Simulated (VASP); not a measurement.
A run of VASP 6.6.1 is set up as follows.

INCAR

```
SYSTEM = AlN
ALGO = Normal
EDIFF = 1E-6
ENCUT = 520
GGA = PS
GGA_COMPAT = .FALSE.
ISIF = 2
ISMEAR = -1
LASPH = .TRUE.
LCHARG = .TRUE.
LELF = .TRUE.
LREAL = .FALSE.
LVHAR = .TRUE.
LWAVE = .FALSE.
NBANDS = 16
NELM = 120
PREC = Accurate
SIGMA = 0.05
```

Contents of KPOINTS:

```
k-points
0
G
  6 6 4
  0 0 0
```

POSCAR

```
AlN
1.0
    2.1888610000      2.1888610000      0.0000000000
   -2.1888610000      2.1888610000      0.0000000000
    0.0000000000      0.0000000000      4.3777220000
Al N
2 2
Direct
    0.0000000000      0.0000000000      0.0000000000
    0.5000000000      0.5000000000      0.5000000000
    0.5000000000      0.0000000000      0.2500000000
    0.0000000000      0.5000000000      0.7500000000
```

Potentials or basis: VASP PAW PBE potentials, release 64 (Al, N).

The run is started by

```bash
$ cat potpaw_PBE.64/Al/POTCAR potpaw_PBE.64/N/POTCAR > POTCAR
$ mpirun -np 1 vasp_std > vasp.out
```

What does it give for the band gap on the k mesh?

3.18 eV.

What does it give for the pressure?

-0.1 GPa.

Caveat: the PAW data sets were made with another functional, which shifts forces and pressure a little. A k mesh can miss the band edges.

The PBEsol single point behind this (4 atoms in its input) took 19 s of wall time on one MPI rank of Intel Xeon 8259CL. The host was shared, so the time is rough.
